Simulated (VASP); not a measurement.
# CuO2 (fluorite type) (Fm-3m) in VASP: notebook

The runs below take CuO2 (fluorite type) through single point, with PBE, r2SCAN.

Program: VASP 6.6.1. These are calculated values, not measurements. Logs are shortened: lines on timing, memory, paths and dates and some standing lists are left out, and cuts for length are marked.

## (1) The cell of the first run

The structure is cubic, space group Fm-3m (No. 225). Conventional cell: a = 4.928 Å, b = 4.928 Å, c = 4.928 Å, α = 90.00°, β = 90.00°, γ = 90.00°. Within 2.8 Å of Cu (site symmetry m-3m) lie 8 O at 2.13 Å. O (site symmetry -43m) has 4 Cu at 2.13 Å and 6 O at 2.46 Å within 2.8 Å.

## (2) Single point, PBE

INCAR reads:

```
ALGO     = Normal         # electronic algorithm
EDIFF    = 1E-6           # SCF threshold, eV
ENCUT    = 520            # plane-wave cutoff, eV
GGA      = PE             # functional
ISIF     = 2              # what is computed and relaxed
ISMEAR   = -1             # smearing method
LASPH    = True           # aspherical terms in the spheres
LCHARG   = False          # write CHGCAR
LREAL    = False          # projectors in reciprocal space
LWAVE    = False          # write WAVECAR
NBANDS   = 18             # bands
NELM     = 100            # most SCF steps
PREC     = Accurate       # precision mode
SIGMA    = 0.06122561905347299 # smearing width, eV
```

KPOINTS reads:

```
k-points
0
Gamma
  13 13 13
```

POSCAR reads:

```
CuO2
1.0
    0.0000000000      2.4642149867      2.4642149867
    2.4642149867      0.0000000000      2.4642149867
    2.4642149867      2.4642149867      0.0000000000
Cu O
1 2
Direct
    0.0000000000      0.0000000000      0.0000000000
    0.2500000000      0.2500000000      0.2500000000
    0.7500000000      0.7500000000      0.7500000000
```

Potentials or basis: VASP PAW PBE potentials, release 64 (Cu, O).

Started as:

```bash
$ cat potpaw_PBE.64/Cu/POTCAR potpaw_PBE.64/O/POTCAR > POTCAR
$ mpirun -np 1 vasp_std > vasp.out
```

OUTCAR:

```text
EDIFF = 1E-6
   ENCUT = 520
   GGA = PE
   ISIF = 2
   ISMEAR = -1
   LASPH = True
   LREAL = False
   NELM = 100
   PREC = Accurate

 ion  position               nearest neighbor table
   1  0.000  0.000  0.000-   3 2.13   3 2.13   3 2.13   2 2.13   3 2.13   2 2.13   2 2.13   2 2.13

   2  0.250  0.250  0.250-   1 2.13   1 2.13   1 2.13   1 2.13
   3  0.750  0.750  0.750-   1 2.13   1 2.13   1 2.13   1 2.13

  LATTYP: Found a face centered cubic cell.
 ALAT       =     4.9284299734

  Lattice vectors:

 A1 = (   0.0000000000,   2.4642149867,   2.4642149867)
 A2 = (   2.4642149867,   0.0000000000,   2.4642149867)
 A3 = (   2.4642149867,   2.4642149867,   0.0000000000)

Analysis of symmetry for initial positions (statically):
=====================================================================
 Subroutine PRICEL returns:
 Original cell was already a primitive cell.

 Routine SETGRP: Setting up the symmetry group for a
 face centered cubic supercell.

 Subroutine GETGRP returns: Found 48 space group operations
 (whereof 48 operations were pure point group operations)
 out of a pool of 48 trial point group operations.

The static configuration has the point symmetry O_h .

Analysis of symmetry for dynamics (positions and initial velocities):
=====================================================================
 Subroutine PRICEL returns:
 Original cell was already a primitive cell.

 Routine SETGRP: Setting up the symmetry group for a
 face centered cubic supercell.

 Subroutine GETGRP returns: Found 48 space group operations
 (whereof 48 operations were pure point group operations)
 out of a pool of 48 trial point group operations.

The dynamic configuration has the point symmetry O_h .

 Subroutine INISYM returns: Found 48 space group operations
 (whereof 48 operations are pure point group operations),
 and found     1 'primitive' translations

----------------------------------------------------------------------------------------

                                     Primitive cell

  volume of cell :      29.9272

  direct lattice vectors                    reciprocal lattice vectors
     0.000000000  2.464214987  2.464214987    -0.202904374  0.202904374  0.202904374
     2.464214987  0.000000000  2.464214987     0.202904374 -0.202904374  0.202904374
     2.464214987  2.464214987  0.000000000     0.202904374  0.202904374 -0.202904374

  length of vectors
[... 83 lines left out ...]
   NELM   =    100;   NELMIN=  2; NELMDL= -5     # of ELM steps
   EDIFF  = 0.1E-05   stopping-criterion for ELM
   LREAL  =      F    real-space projection
   EDIFFG = 0.1E-04   stopping-criterion for IOM
   NSW    =      0    number of steps for IOM
   IBRION =     -1    ionic relax: 0-MD 1-quasi-New 2-CG
   NFREE  =      0    steps in history (QN), initial steepest desc. (CG)
   ISIF   =      2    stress and relaxation
   ISYM   =      2    0-nonsym 1-usesym 2-fastsym
   POTIM  = 0.5000    time-step for ionic-motion
   TEBEG  =    0.0;   TEEND  =   0.0 temperature during run
   PSTRESS=    0.0 pullay stress
   NELECT =      23.0000    total number of electrons
   NUPDOWN=      -1.0000    fix difference up-down
   EMIN   =  10.00;   EMAX   =-10.00  energy-range for DOS
   EFERMI =   0.00;   METHOD = LEGACY
   ISMEAR =    -1;   SIGMA  =   0.06  broadening in eV -4-tet -1-fermi 0-gaus
   EFERMI_NEDOS =   21; number of points for ismear=-14 and -15
   IALGO  =     38    algorithm
   IMIX   =      4    mixing-type and parameters
     AMIX     =   0.40;   BMIX     =  1.00
     AMIX_MAG =   1.60;   BMIX_MAG =  1.00
  volume/ion in A,a.u.               =       9.98        67.32
  Fermi-wavevector in a.u.,A,eV,Ry     =   1.499554  2.833747 30.594917  2.248663
  Thomas-Fermi vector in A             =   2.611169
   LORBIT       =      0    0 simple, 1 ext, 2 COOP (PROOUT), +10 PAW based schemes
   GGA     = PE    functional components
   LHFCALC =     F    Hartree Fock is set to
   AEXX    =    0.0000 exact exchange contribution
   IVDW    =     0    specifies the selected vdW correction
   LEPSILON=     F    determine dielectric tensor
   LRPA    =     F    only Hartree local field effects (RPA)
 non-spin polarized calculation
  energy-cutoff  :      520.00
  volume of cell :       29.93
 maximum number of plane-waves:       825
 NGX is ok and might be reduce to    28

 number of electron      23.0000008 magnetization

 Free energy of the ion-electron system (eV)
  ---------------------------------------------------
  ext. energy  EPLUGINS =         0.00000000
  ---------------------------------------------------
  free energy    TOTEN  =       -12.93462735 eV

  energy without entropy =      -12.83100532  energy(sigma->0) =      -12.88281634

 E-fermi :   3.4746     XC(G=0): -11.5107

 val. band max:        3.4737537935   @ k =   0.4615   0.1538   0.0769
 cond. band min:       3.4780694993   @ k =   0.4615   0.3077   0.0769
 fundamental gap:      0.0043157058
 Fermi energy:         3.4746369082

 k-point     1 :       0.0000    0.0000    0.0000
  band No.  band energies     occupation
      1     -15.7519      2.00000
      2     -12.2682      2.00000
      3      -1.8265      2.00000
      4      -1.8265      2.00000
      5      -1.8265      2.00000
      6       0.8093      2.00000
[... 481 lines left out ...]
      5      -1.0441      2.00000
      6       0.4863      2.00000
[... 10 lines left out ...]
     17      18.6942      0.00000
     18      20.1296      0.00000

 [... further k-points ...]

------------------------ aborting loop because EDIFF is reached ----------------------------------------

  FORCE on cell =-STRESS in cart. coord.  units (eV):
  Direction    XX          YY          ZZ          XY          YZ          ZX
  --------------------------------------------------------------------------------------
  -------------------------------------------------------------------------------------
  Total       -1.5518781     -1.5518781     -1.5518781     -0.0000000     -0.0000000      0.0000000
  in kB      -83.0811314    -83.0811314    -83.0811314     -0.0000000     -0.0000000      0.0000000
  external PRESSURE =     -83.0811314 kB  Pullay stress =       0.0000000 kB

 VOLUME and BASIS-vectors are now :
 -----------------------------------------------------------------------------
  energy-cutoff  :      520.00
  volume of cell :       29.93
      direct lattice vectors                 reciprocal lattice vectors
     0.000000000  2.464214987  2.464214987    -0.202904374  0.202904374  0.202904374
     2.464214987  0.000000000  2.464214987     0.202904374 -0.202904374  0.202904374
     2.464214987  2.464214987  0.000000000     0.202904374  0.202904374 -0.202904374

 POSITION                                       TOTAL-FORCE (eV/Angst)
 -----------------------------------------------------------------------------------
      0.00000      0.00000      0.00000        -0.000000     -0.000000     -0.000000
      1.23211      1.23211      1.23211        -0.000000     -0.000000      0.000000
      3.69632      3.69632      3.69632         0.000000      0.000000     -0.000000
 -----------------------------------------------------------------------------------
    total drift:                               -0.000000     -0.000000      0.000000

  FREE ENERGIE OF THE ION-ELECTRON SYSTEM (eV)
  ---------------------------------------------------
  free  energy   TOTEN  =       -12.9346273539 eV

  energy  without entropy=      -12.8310053216  energy(sigma->0) =      -12.88281634
```

OSZICAR:

```text
N       E                     dE             d eps       ncg     rms          rms(c)
DAV:   1     0.172436844388E+03    0.17244E+03   -0.11919E+04  3186   0.178E+03
DAV:   2    -0.588398302225E+01   -0.17832E+03   -0.16741E+03  3272   0.356E+02
DAV:   3    -0.215773314693E+02   -0.15693E+02   -0.15153E+02  3610   0.113E+02
[... 13 lines left out ...]
DAV:  17    -0.129347051937E+02    0.29186E-04   -0.18896E-05  4494   0.884E-02    0.103E-01
DAV:  18    -0.129346325338E+02    0.72660E-04   -0.11271E-04  3456   0.310E-01    0.247E-02
DAV:  19    -0.129346295367E+02    0.29971E-05   -0.61004E-06  3812   0.384E-02    0.165E-02
DAV:  20    -0.129346275605E+02    0.19762E-05   -0.24706E-06  1636   0.469E-02    0.505E-03
DAV:  21    -0.129346273539E+02    0.20663E-06   -0.29852E-07  1624   0.120E-02
   1 F= -.12934627E+02 E0= -.12882816E+02  d E =-.103622E+00
```

Wall time 33 s (1 thread of Intel Xeon 6975P-C (Granite Rapids), shared host); peak memory 0.18 GiB.

Results:

```yaml
Free_energy: -12.9346 eV
Pressure: -8.3 GPa
Band_gap_on_the_k_mesh: zero (an odd number of electrons rules out a gap without spin polarisation)
```

Caveat: the cell stands under tension; an odd number of electrons without spin polarisation forces a metal; a magnetic or distorted state may lie lower; semilocal functionals often make such compounds metallic where correlation or magnetic order opens a gap, which also shifts bond lengths. With open d or f shells a metallic result of PBE can be an artefact of self-interaction; +U or a hybrid may open a gap.

## (3) Single point, r2SCAN

This run uses another cell than the first one, of 8.66 Å³/atom.

POSCAR reads:

```
CuO2
1.0
    0.0000000000      2.3505667139      2.3505667139
    2.3505667139      0.0000000000      2.3505667139
    2.3505667139      2.3505667139      0.0000000000
Cu O
1 2
Direct
    0.0000000000      0.0000000000      0.0000000000
    0.2500000000      0.2500000000      0.2500000000
    0.7500000000      0.7500000000      0.7500000000
```

INCAR.step1 reads:

```
SYSTEM = CuO2
  PREC = Accurate
  ENCUT = 520
  ISMEAR = -1
  SIGMA = 0.1
  LREAL = .False.
  LASPH = .True.
  NELM = 60
  NBANDS = 18
  GGA = PE
  ALGO = Normal
  EDIFF = 1E-4
  LWAVE = .True.
  LCHARG = .False.
```

INCAR.step2 reads:

```
SYSTEM = CuO2
  PREC = Accurate
  ENCUT = 520
  EDIFF = 1E-6
  ISMEAR = -1
  SIGMA = 0.1
  LREAL = .False.
  LASPH = .True.
  NELM = 60
  ALGO = Normal
  ISIF = 2
  LWAVE = .False.
  LCHARG = .False.
  METAGGA = R2SCAN
  LMIXTAU = .True.
  NBANDS = 18
  ISTART = 1
```

KPOINTS reads:

```
regular mesh
0
Gamma
  12 12 12
  0 0 0
```

Potentials or basis: VASP PAW PBE potentials, release 64 (Cu, O).

Started as:

```bash
$ cat potpaw_PBE.64/Cu/POTCAR potpaw_PBE.64/O/POTCAR > POTCAR
$ cp INCAR.step1 INCAR
$ mpirun -np 1 vasp_std > vasp.out
$ cp INCAR.step2 INCAR
$ mpirun -np 1 vasp_std > vasp.out
```

OUTCAR:

```text
SYSTEM = CuO2
   PREC = Accurate
   ENCUT = 520
   EDIFF = 1E-6
   ISMEAR = -1
   LREAL = .False.
   LASPH = .True.
   NELM = 60
   ISIF = 2
   METAGGA = R2SCAN
   ISTART = 1

 ion  position               nearest neighbor table
   1  0.000  0.000  0.000-   3 2.04   3 2.04   3 2.04   2 2.04   3 2.04   2 2.04   2 2.04   2 2.04

   2  0.250  0.250  0.250-   1 2.04   1 2.04   1 2.04   1 2.04
   3  0.750  0.750  0.750-   1 2.04   1 2.04   1 2.04   1 2.04

  LATTYP: Found a face centered cubic cell.
 ALAT       =     4.7011334278

  Lattice vectors:

 A1 = (   0.0000000000,   2.3505667139,   2.3505667139)
 A2 = (   2.3505667139,   0.0000000000,   2.3505667139)
 A3 = (   2.3505667139,   2.3505667139,   0.0000000000)

Analysis of symmetry for initial positions (statically):
=====================================================================
 Subroutine PRICEL returns:
 Original cell was already a primitive cell.

 Routine SETGRP: Setting up the symmetry group for a
 face centered cubic supercell.

 Subroutine GETGRP returns: Found 48 space group operations
 (whereof 48 operations were pure point group operations)
 out of a pool of 48 trial point group operations.

The static configuration has the point symmetry O_h .

Analysis of symmetry for dynamics (positions and initial velocities):
=====================================================================
 Subroutine PRICEL returns:
 Original cell was already a primitive cell.

 Routine SETGRP: Setting up the symmetry group for a
 face centered cubic supercell.

 Subroutine GETGRP returns: Found 48 space group operations
 (whereof 48 operations were pure point group operations)
 out of a pool of 48 trial point group operations.

The dynamic configuration has the point symmetry O_h .

 Subroutine INISYM returns: Found 48 space group operations
 (whereof 48 operations are pure point group operations),
 and found     1 'primitive' translations

[... 117 lines left out ...]
  volume/ion in A,a.u.               =       8.66        58.43
  Fermi-wavevector in a.u.,A,eV,Ry     =   1.572057  2.970756 33.624923  2.471362
  Thomas-Fermi vector in A             =   2.673548
   LORBIT       =      0    0 simple, 1 ext, 2 COOP (PROOUT), +10 PAW based schemes
   METAGGA = R2SCAN    functional components
   LHFCALC =     F    Hartree Fock is set to
   AEXX    =    0.0000 exact exchange contribution
   IVDW    =     0    specifies the selected vdW correction
   LEPSILON=     F    determine dielectric tensor
   LRPA    =     F    only Hartree local field effects (RPA)
 non-spin polarized calculation
  energy-cutoff  :      520.00
  volume of cell :       25.97
 maximum number of plane-waves:       725
 NGX is ok and might be reduce to    28

 number of electron      23.0000002 magnetization

 Free energy of the ion-electron system (eV)
  ---------------------------------------------------
  ext. energy  EPLUGINS =         0.00000000
  ---------------------------------------------------
  free energy    TOTEN  =       -22.19392046 eV

  energy without entropy =      -22.00237001  energy(sigma->0) =      -22.09814523

 E-fermi :   4.9687     XC(G=0): -13.1376

 val. band max:        4.9619396018   @ k =   0.5000   0.2500   0.0833
 cond. band min:       4.9739683954   @ k =   0.4167   0.1667   0.0000
 fundamental gap:      0.0120287936
 Fermi energy:         4.9687076567

 k-point     1 :       0.0000    0.0000    0.0000
  band No.  band energies     occupation
      1     -16.6037      2.00000
      2     -12.0216      2.00000
      3      -1.5863      2.00000
      4      -1.5862      2.00000
      5      -1.5862      2.00000
      6       1.6144      2.00000
[... 481 lines left out ...]
      5      -0.4222      2.00000
      6       0.8840      2.00000
[... 10 lines left out ...]
     17      22.6836      0.00000
     18      23.5468      0.00000

 [... further k-points ...]

------------------------ aborting loop because EDIFF is reached ----------------------------------------

  FORCE on cell =-STRESS in cart. coord.  units (eV):
  Direction    XX          YY          ZZ          XY          YZ          ZX
  --------------------------------------------------------------------------------------
  -------------------------------------------------------------------------------------
  Total        1.7601083      1.7601083      1.7601083      0.0000000      0.0000000     -0.0000000
  in kB      108.5680977    108.5680977    108.5680977      0.0000000      0.0000000     -0.0000000
  external PRESSURE =     108.5680977 kB  Pullay stress =       0.0000000 kB

 VOLUME and BASIS-vectors are now :
 -----------------------------------------------------------------------------
  energy-cutoff  :      520.00
  volume of cell :       25.97
      direct lattice vectors                 reciprocal lattice vectors
     0.000000000  2.350566714  2.350566714    -0.212714660  0.212714660  0.212714660
     2.350566714  0.000000000  2.350566714     0.212714660 -0.212714660  0.212714660
     2.350566714  2.350566714  0.000000000     0.212714660  0.212714660 -0.212714660

 POSITION                                       TOTAL-FORCE (eV/Angst)
 -----------------------------------------------------------------------------------
      0.00000      0.00000      0.00000        -0.000000      0.000000     -0.000000
      1.17528      1.17528      1.17528        -0.000000      0.000000     -0.000000
      3.52585      3.52585      3.52585         0.000000     -0.000000      0.000000
 -----------------------------------------------------------------------------------
    total drift:                               -0.000000     -0.000000      0.000000

  FREE ENERGIE OF THE ION-ELECTRON SYSTEM (eV)
  ---------------------------------------------------
  free  energy   TOTEN  =       -22.1939204556 eV

  energy  without entropy=      -22.0023700114  energy(sigma->0) =      -22.09814523
```

OUTCAR.step1:

```text
SYSTEM = CuO2
   PREC = Accurate
   ENCUT = 520
   ISMEAR = -1
   LREAL = .False.
   LASPH = .True.
   NELM = 60
[... 728 lines left out ...]
      0.00000      0.00000      0.00000        -0.000000     -0.000000     -0.000000
      1.17528      1.17528      1.17528         0.000000      0.000000      0.000000
      3.52585      3.52585      3.52585        -0.000000     -0.000000     -0.000000
 -----------------------------------------------------------------------------------
    total drift:                               -0.000000     -0.000000      0.000000

  FREE ENERGIE OF THE ION-ELECTRON SYSTEM (eV)
  ---------------------------------------------------
  free  energy   TOTEN  =       -12.9146586411 eV

  energy  without entropy=      -12.7202884573  energy(sigma->0) =      -12.81747355
```

Run time: 89 s. Hardware: 1 thread of Intel Xeon 6975P-C (Granite Rapids), shared host; peak memory 0.18 GiB.

What came out:

```
Free energy            : -22.1939 eV
Pressure               : 10.9 GPa
Band gap on the k mesh : zero (an odd number of electrons rules out a gap without spin polarisation)
```

Caveat: the cell stands under pressure; the PAW data sets were made with another functional, which shifts forces and pressure a little; an odd number of electrons without spin polarisation forces a metal; a magnetic or distorted state may lie lower; semilocal functionals often make such compounds metallic where correlation or magnetic order opens a gap, which also shifts bond lengths. With open d or f shells a metallic result of r2SCAN can be an artefact of self-interaction; +U or a hybrid may open a gap.

## (4) Single point, r2SCAN

This run uses another cell than the first one, of 8.66 Å³/atom.

POSCAR is that of step 3.

INCAR.step1 reads:

```
PREC = Accurate
ENCUT = 520
ISMEAR = -1
SIGMA = 0.1
LREAL = False
LASPH = True
NELM = 60
NBANDS = 18
GGA = PE
ALGO = Normal
EDIFF = 1E-4
LWAVE = True
LCHARG = False
```

INCAR.step2 reads:

```
PREC = Accurate
ENCUT = 520
EDIFF = 1E-6
ISMEAR = -1
SIGMA = 0.1
LREAL = False
LASPH = True
NELM = 60
ALGO = Normal
ISIF = 2
LWAVE = False
LCHARG = False
METAGGA = R2SCAN
LMIXTAU = True
NBANDS = 18
ISTART = 1
```

KPOINTS reads:

```
Automatic mesh
0
Gamma
  12 12 12
```

Started as:

```bash
$ cat potpaw_PBE.64/Cu/POTCAR potpaw_PBE.64/O/POTCAR > POTCAR
$ cp INCAR.step1 INCAR
$ mpirun -np 1 vasp_std > vasp.out
$ cp INCAR.step2 INCAR
$ mpirun -np 1 vasp_std > vasp.out
```

Run time: 87 s. Hardware: 1 thread of Intel Xeon 6975P-C (Granite Rapids), shared host; peak memory 0.18 GiB.

Results (log left out):

- Free energy: -22.1939 eV
- Pressure: 10.9 GPa
- Band gap on the k mesh: zero (an odd number of electrons rules out a gap without spin polarisation)

Levels at points of the mesh, in eV from the Fermi level:
| k point | band 9 | band 10 | band 11 | band 12 | band 13 | band 14 |
| --- | --- | --- | --- | --- | --- | --- |
| (0.00, 0.00, 0.00) | -1.20 | -1.20 | -0.07 | -0.07 | -0.07 | 7.12 |
| (0.50, 0.00, 0.00) | -3.25 | -3.25 | -2.34 | 0.05 | 0.05 | 11.48 |
| (0.50, 0.50, 0.00) | -2.85 | -2.49 | 0.03 | 0.75 | 0.75 | 9.54 |

Caveat: the cell stands under pressure; the PAW data sets were made with another functional, which shifts forces and pressure a little; an odd number of electrons without spin polarisation forces a metal; a magnetic or distorted state may lie lower; semilocal functionals often make such compounds metallic where correlation or magnetic order opens a gap, which also shifts bond lengths. With open d or f shells a metallic result of r2SCAN can be an artefact of self-interaction; +U or a hybrid may open a gap.
